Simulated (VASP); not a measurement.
# TaC (Fm-3m) in VASP: further runs

Runs on TaC. Level: LDA. Tasks: single point, relaxation of cell and atoms.

Program: VASP 6.6.1. These are calculated values, not measurements. Logs are shortened: lines on timing, memory, paths and dates and some standing lists are left out, and cuts for length are marked.

### 1 The cell of the first run

Symmetry: Fm-3m, No. 225, cubic system. Conventional cell: a = 4.415 Å, b = 4.415 Å, c = 4.415 Å, α = 90.00°, β = 90.00°, γ = 90.00°. Ta (site symmetry m-3m) has 6 C at 2.21 Å within 2.9 Å. Within 2.9 Å of C (site symmetry m-3m) lie 6 Ta at 2.21 Å.

### 2 Single point, LDA

The input, INCAR:

```
SYSTEM = TaC
ALGO     = Normal         ! electronic algorithm
EDIFF    = 1E-6           ! SCF threshold, eV
ENCUT    = 600            ! plane-wave cutoff, eV
GGA      = CA             ! functional
GGA_COMPAT= .FALSE.      
ISIF     = 2              ! what is computed and relaxed
ISMEAR   = 0              ! smearing method
LASPH    = .TRUE.         ! aspherical terms in the spheres
LCHARG   = .TRUE.         ! write CHGCAR
LELF     = .TRUE.         ! ELF
LREAL    = .FALSE.        ! projectors in reciprocal space
LVHAR    = .TRUE.       
LWAVE    = .FALSE.        ! write WAVECAR
NBANDS   = 14             ! bands
NELM     = 120            ! most SCF steps
PREC     = Accurate       ! precision mode
SIGMA    = 0.1            ! smearing width, eV
```

The input, KPOINTS:

```
k-points
0
G
  8 8 8
  0 0 0
```

The input, POSCAR:

```
TaC
1.0
    0.0000000000      2.2076607557      2.2076607557
    2.2076607557      0.0000000000      2.2076607557
    2.2076607557      2.2076607557      0.0000000000
Ta C
1 1
Direct
    0.0000000000      0.0000000000      0.0000000000
    0.5000000000      0.5000000000      0.5000000000
```

Potentials or basis: VASP PAW LDA potentials, release 64 (Ta_pv, C).

Launch:

```console
$ cat potpaw_LDA.64/Ta_pv/POTCAR potpaw_LDA.64/C/POTCAR > POTCAR
$ mpirun -np 1 vasp_std > vasp.out
```

OUTCAR:

```text
SYSTEM = TaC
   EDIFF = 1E-6
   ENCUT = 600
   GGA = CA
   ISIF = 2
   ISMEAR = 0
   LASPH = .TRUE.
   LREAL = .FALSE.
   NELM = 120
   PREC = Accurate

 ion  position               nearest neighbor table
   1  0.000  0.000  0.000-   2 2.21   2 2.21   2 2.21   2 2.21   2 2.21   2 2.21
   2  0.500  0.500  0.500-   1 2.21   1 2.21   1 2.21   1 2.21   1 2.21   1 2.21

  LATTYP: Found a face centered cubic cell.
 ALAT       =     4.4153215114

  Lattice vectors:

 A1 = (   0.0000000000,   2.2076607557,   2.2076607557)
 A2 = (   2.2076607557,   0.0000000000,   2.2076607557)
 A3 = (   2.2076607557,   2.2076607557,   0.0000000000)

Analysis of symmetry for initial positions (statically):
=====================================================================
 Subroutine PRICEL returns:
 Original cell was already a primitive cell.

 Routine SETGRP: Setting up the symmetry group for a
 face centered cubic supercell.

 Subroutine GETGRP returns: Found 48 space group operations
 (whereof 48 operations were pure point group operations)
 out of a pool of 48 trial point group operations.

The static configuration has the point symmetry O_h .

Analysis of symmetry for dynamics (positions and initial velocities):
=====================================================================
 Subroutine PRICEL returns:
 Original cell was already a primitive cell.

 Routine SETGRP: Setting up the symmetry group for a
 face centered cubic supercell.

 Subroutine GETGRP returns: Found 48 space group operations
 (whereof 48 operations were pure point group operations)
 out of a pool of 48 trial point group operations.

The dynamic configuration has the point symmetry O_h .

 Subroutine INISYM returns: Found 48 space group operations
 (whereof 48 operations are pure point group operations),
 and found     1 'primitive' translations

----------------------------------------------------------------------------------------

                                     Primitive cell

  volume of cell :      21.5192

  direct lattice vectors                    reciprocal lattice vectors
     0.000000000  2.207660756  2.207660756    -0.226484073  0.226484073  0.226484073
     2.207660756  0.000000000  2.207660756     0.226484073 -0.226484073  0.226484073
     2.207660756  2.207660756  0.000000000     0.226484073  0.226484073 -0.226484073

  length of vectors
     3.122103782  3.122103782  3.122103782     0.392281922  0.392281922  0.392281922

  position of ions in fractional coordinates (direct lattice)
[... 85 lines left out ...]
   ISIF   =      2    stress and relaxation
   ISYM   =      2    0-nonsym 1-usesym 2-fastsym
   POTIM  = 0.5000    time-step for ionic-motion
   TEBEG  =    0.0;   TEEND  =   0.0 temperature during run
   PSTRESS=    0.0 pullay stress
   NELECT =      15.0000    total number of electrons
   NUPDOWN=      -1.0000    fix difference up-down
   EMIN   =  10.00;   EMAX   =-10.00  energy-range for DOS
   EFERMI =   0.00;   METHOD = LEGACY
   ISMEAR =     0;   SIGMA  =   0.10  broadening in eV -4-tet -1-fermi 0-gaus
   EFERMI_NEDOS =   21; number of points for ismear=-14 and -15
   IALGO  =     38    algorithm
   IMIX   =      4    mixing-type and parameters
     AMIX     =   0.40;   BMIX     =  1.00
     AMIX_MAG =   1.60;   BMIX_MAG =  1.00
  volume/ion in A,a.u.               =      10.76        72.61
  Fermi-wavevector in a.u.,A,eV,Ry     =   1.451542  2.743016 28.667121  2.106974
  Thomas-Fermi vector in A             =   2.569027
   LORBIT       =      0    0 simple, 1 ext, 2 COOP (PROOUT), +10 PAW based schemes
   GGA     = CA    functional components
   LHFCALC =     F    Hartree Fock is set to
   AEXX    =    0.0000 exact exchange contribution
   IVDW    =     0    specifies the selected vdW correction
   LEPSILON=     F    determine dielectric tensor
   LRPA    =     F    only Hartree local field effects (RPA)
 non-spin polarized calculation
 Gauss-broadening in eV      SIGMA  =   0.10
  energy-cutoff  :      600.00
  volume of cell :       21.52
 maximum number of plane-waves:       730
 NGX is ok and might be reduce to    28

 number of electron      14.9999999 magnetization

 Free energy of the ion-electron system (eV)
  ---------------------------------------------------
  ext. energy  EPLUGINS =         0.00000000
  ---------------------------------------------------
  free energy    TOTEN  =       -24.28719211 eV

  energy without entropy =      -24.28165172  energy(sigma->0) =      -24.28442192

 E-fermi :   8.7981     XC(G=0): -13.5184

 val. band max:        8.4625888450   @ k =   0.3750   0.1250   0.0000
 cond. band min:       8.8644489685   @ k =  -0.3750   0.3750   0.1250
 fundamental gap:      0.4018601235
 Fermi energy:         8.7980707187

 k-point     1 :       0.0000    0.0000    0.0000
  band No.  band energies     occupation
      1     -26.2014      2.00000
      2     -26.2014      2.00000
      3     -26.2014      2.00000
      4      -6.2235      2.00000
      5       7.1604      2.00000
      6       7.1604      2.00000
      7       7.1604      2.00000
      8       8.1405      2.00000
      9       8.1405      2.00000
     10       8.1405      2.00000
     11       9.2338      0.00000
     12       9.2338      0.00000
     13      15.6620      0.00000
     14      18.7323      0.00000
[... 377 lines left out ...]
      1     -26.8889      2.00000
      2     -26.4984      2.00000
      3     -26.3563      2.00000
      4      -2.4309      2.00000
      5       1.0348      2.00000
      6       3.4624      2.00000
      7       3.6455      2.00000
      8      10.2593      0.00000
      9      10.5196      0.00000
     10      12.3118      0.00000
     11      16.2938      0.00000
     12      16.6985      0.00000
     13      18.5214      0.00000
     14      20.6798      0.00000

 [... further k-points ...]
[... 5 lines left out ...]
  --------------------------------------------------------------------------------------
  -------------------------------------------------------------------------------------
  Total        0.1904428      0.1904428      0.1904428      0.0000000      0.0000000      0.0000000
  in kB       14.1790836     14.1790836     14.1790836      0.0000000      0.0000000      0.0000000
  external PRESSURE =      14.1790836 kB  Pullay stress =       0.0000000 kB

 VOLUME and BASIS-vectors are now :
 -----------------------------------------------------------------------------
  energy-cutoff  :      600.00
  volume of cell :       21.52
      direct lattice vectors                 reciprocal lattice vectors
     0.000000000  2.207660756  2.207660756    -0.226484073  0.226484073  0.226484073
     2.207660756  0.000000000  2.207660756     0.226484073 -0.226484073  0.226484073
     2.207660756  2.207660756  0.000000000     0.226484073  0.226484073 -0.226484073

 POSITION                                       TOTAL-FORCE (eV/Angst)
 -----------------------------------------------------------------------------------
      0.00000      0.00000      0.00000        -0.000000      0.000000     -0.000000
      2.20766      2.20766      2.20766         0.000000     -0.000000      0.000000
 -----------------------------------------------------------------------------------
    total drift:                                0.000000      0.000000      0.000000

  FREE ENERGIE OF THE ION-ELECTRON SYSTEM (eV)
  ---------------------------------------------------
  free  energy   TOTEN  =       -24.2871921140 eV

  energy  without entropy=      -24.2816517169  energy(sigma->0) =      -24.28442192
```

Wall time 40 s (1 thread of Intel Xeon 8259CL, shared host); peak memory 0.12 GiB.

What came out:

| Quantity | Value |
| --- | --- |
| Free energy | -24.2872 eV |
| Pressure | 1.4 GPa |
| Band gap on the k mesh | zero (an odd number of electrons rules out a gap without spin polarisation) |

Caveat: spin-orbit coupling is left out, which moves the levels of the heavy elements; an odd number of electrons without spin polarisation forces a metal; a magnetic or distorted state may lie lower.

### 3 Single point, LDA

This run uses another cell than the first one, of 11.04 Å³/atom.

The input, INCAR:

```
SYSTEM = TaC
PREC = Accurate
ENCUT = 600
EDIFF = 1E-6
ISMEAR = 0
SIGMA = 0.1
LREAL = .FALSE.
LASPH = .TRUE.
NELM = 120
ALGO = Normal
ISIF = 2
LWAVE = .FALSE.
LCHARG = .FALSE.
GGA = CA
NBANDS = 14
GGA_COMPAT = .FALSE.
```

The input, KPOINTS:

```
Automatic mesh
0
G
  8 8 8
  0 0 0
```

The input, POSCAR:

```
TaC
1.0
    0.0000000000      2.2270000000      2.2270000000
    2.2270000000      0.0000000000      2.2270000000
    2.2270000000      2.2270000000      0.0000000000
Ta C
1 1
Direct
    0.0000000000      0.0000000000      0.0000000000
    0.5000000000      0.5000000000      0.5000000000
```

Potentials or basis: VASP PAW LDA potentials, release 64 (Ta_pv, C).

Launch:

```console
$ cat potpaw_LDA.64/Ta_pv/POTCAR potpaw_LDA.64/C/POTCAR > POTCAR
$ mpirun -np 1 vasp_std > vasp.out
```

Wall time 39 s (1 thread of Intel Xeon 8259CL, shared host); peak memory 0.12 GiB.

The run converged. Its results:

```yaml
Free_energy: -24.2765 eV
Pressure: -7.6 GPa
Band_gap_on_the_k_mesh: zero (an odd number of electrons rules out a gap without spin polarisation)
```

Levels at points of the mesh, in eV from the Fermi level:
| k point | band 4 | band 5 | band 6 | band 7 | band 8 | band 9 | band 10 | band 11 | band 12 | band 13 |
| --- | --- | --- | --- | --- | --- | --- | --- | --- | --- | --- |
| (0.00, 0.00, 0.00) | -14.83 | -1.58 | -1.58 | -1.58 | -0.63 | -0.63 | -0.63 | 0.42 | 0.42 | 6.56 |
| (0.50, 0.00, 0.00) | -10.29 | -8.89 | -5.67 | -5.67 | 2.47 | 2.47 | 3.47 | 5.33 | 9.73 | 9.73 |
| (0.50, 0.50, 0.00) | -12.72 | -4.77 | -4.70 | -1.89 | -1.89 | 2.37 | 3.84 | 3.84 | 6.68 | 8.03 |

Caveat: the cell stands under tension; spin-orbit coupling is left out, which moves the levels of the heavy elements; an odd number of electrons without spin polarisation forces a metal; a magnetic or distorted state may lie lower.

### 4 Relaxation of cell and atoms, LDA

This run uses another cell than the first one, of 11.04 Å³/atom.

The input, INCAR:

```
  PREC = Accurate
  ENCUT = 600
  EDIFF = 1E-7
  ISMEAR = 0
  SIGMA = 0.1
  LREAL = F
  LASPH = T
  NELM = 120
  ALGO = Normal
  ISIF = 3
  LWAVE = F
  LCHARG = F
  GGA = CA
  IBRION = 2
  NSW = 100
  EDIFFG = -0.05
  GGA_COMPAT = F
  NELMIN = 4
```

The input, KPOINTS:

```
regular mesh
0
Gamma
  8 8 8
```

POSCAR is that of step 3.

Launch:

```console
$ cat potpaw_LDA.64/Ta_pv/POTCAR potpaw_LDA.64/C/POTCAR > POTCAR
$ mpirun -np 1 vasp_std > vasp.out
```

Run time: 72 s. Hardware: 1 thread of Intel Xeon 8259CL, shared host; peak memory 0.12 GiB.

Results (log left out):

```yaml
Free_energy: -24.2882 eV
Relaxed_volume: 10.81 Å³/atom
Relaxed_cell: a = 3.127 Å, b = 3.127 Å, c = 3.127 Å, α = 60.00°, β = 60.00°, γ = 60.00°
Space_group_after_relaxing_to_0.1_Å: Fm-3m (No. 225)
Energy_gained_by_relaxing: 5.9 meV/atom
Ionic_steps: 3
Pressure_after_relaxing: -0.2 GPa
Band_gap_on_the_k_mesh: zero (an odd number of electrons rules out a gap without spin polarisation)
```

The path:
| step | energy change (eV) | largest force (eV/Å) | pressure (GPa) | volume (Å³) |
| --- | --- | --- | --- | --- |
| 1 | 0.0000 | 0.0000 | -7.59 | 22.09 |
| 2 | 0.0629 | 0.0000 | 21.88 | 20.46 |
| 3 | -0.0117 | 0.0000 | -0.16 | 21.61 |

Final structure:
```yaml
crystal:
  lattice:
    - [0.00000, 2.21090, 2.21090]
    - [2.21090, 0.00000, 2.21090]
    - [2.21090, 2.21090, 0.00000]
  atoms:
    - { symbol: Ta, position: [0.00000, 0.00000, 0.00000] }
    - { symbol: C, position: [0.50000, 0.50000, 0.50000] }
```

Levels at points of the mesh, in eV from the Fermi level:
```
           k point  band 6  band 7  band 8  band 9  band 10  band 11
(0.00, 0.00, 0.00)   -1.63   -1.63   -0.65   -0.65    -0.65     0.43
(0.50, 0.00, 0.00)   -5.80   -5.80    2.55    2.55     3.58     5.39
(0.50, 0.50, 0.00)   -4.72   -1.90   -1.90    2.46     3.97     3.97
```

Caveat: spin-orbit coupling is left out, which moves the levels of the heavy elements; an odd number of electrons without spin polarisation forces a metal; a magnetic or distorted state may lie lower. Zero-point motion and thermal expansion aren't in these numbers.

### 5 Single point, LDA

This run uses another cell than the first one, of 10.18 Å³/atom.

The input, INCAR:

```
  PREC = Accurate
  ENCUT = 600
  EDIFF = 1E-6
  ISMEAR = -1
  SIGMA = 0.15
  LREAL = False
  LASPH = True
  NELM = 120
  ALGO = Normal
  ISIF = 2
  LWAVE = False
  LCHARG = False
  NBANDS = 14
  GGA_COMPAT = False
```

The input, KPOINTS:

```
Automatic mesh
0
Gamma
  16 16 16
```

The input, POSCAR:

```
TaC
1.0
    0.0000000000      2.1672657021      2.1672657021
    2.1672657021      0.0000000000      2.1672657021
    2.1672657021      2.1672657021      0.0000000000
Ta C
1 1
Direct
    0.0000000000      0.0000000000      0.0000000000
    0.5000000000      0.5000000000      0.5000000000
```

Launch:

```console
$ cat potpaw_LDA.64/Ta_pv/POTCAR potpaw_LDA.64/C/POTCAR > POTCAR
$ mpirun -np 1 vasp_std > vasp.out
```

It took 2 min on 1 thread of Intel Xeon 8259CL, shared host; peak memory 0.14 GiB.

It converged, with:

| Quantity | Value |
| --- | --- |
| Free energy | -24.2228 eV |
| Pressure | 24.2 GPa |
| Band gap on the k mesh | zero (an odd number of electrons rules out a gap without spin polarisation) |

Levels at points of the mesh, in eV from the Fermi level:
| k point | band 5 | band 6 | band 7 | band 8 | band 9 | band 10 | band 11 | band 12 |
| --- | --- | --- | --- | --- | --- | --- | --- | --- |
| (0.00, 0.00, 0.00) | -1.52 | -1.52 | -1.52 | -0.47 | -0.47 | -0.47 | 0.73 | 0.73 |
| (0.50, 0.00, 0.00) | -9.25 | -5.93 | -5.93 | 3.04 | 3.04 | 4.16 | 5.82 | 10.99 |
| (0.50, 0.50, 0.00) | -5.05 | -4.49 | -1.68 | -1.68 | 2.94 | 4.60 | 4.60 | 7.90 |

Caveat: the cell stands under pressure; spin-orbit coupling is left out, which moves the levels of the heavy elements; an odd number of electrons without spin polarisation forces a metal; a magnetic or distorted state may lie lower.

### 6 Summary

```csv
task,cell,k mesh,smearing,gap on the mesh (eV),pressure (GPa)
single point,"a = 3.122 Å, angles 60.0°, 2 atoms",8 × 8 × 8,gaussian 0.1 eV,none,1.4
single point,"a = 3.149 Å, angles 60.0°, 2 atoms",8 × 8 × 8,gaussian 0.1 eV,none,-7.6
relaxation of cell and atoms,"relaxed from a = 3.149 Å, angles 60.0°, 2 atoms",8 × 8 × 8,gaussian 0.1 eV,none,-0.2
single point,"a = 3.065 Å, angles 60.0°, 2 atoms",16 × 16 × 16,fermi-dirac 0.15 eV,none,24.2
```

Alike in all rows: level LDA; potentials or basis VASP PAW LDA potentials, release 64 (Ta_pv, C); no spin polarisation; cutoff (eV) 600.

Caveats: spin-orbit coupling is left out, which moves the levels of the heavy elements; an odd number of electrons without spin polarisation forces a metal; a magnetic or distorted state may lie lower; the cell stands under tension (at least some runs); the cell stands under pressure (at least some runs).

Total energies depend on the potentials used, so only differences within one code and one set of settings carry meaning.

The gap in the log of VASP goes by the Fermi energy; the results here count the filled bands.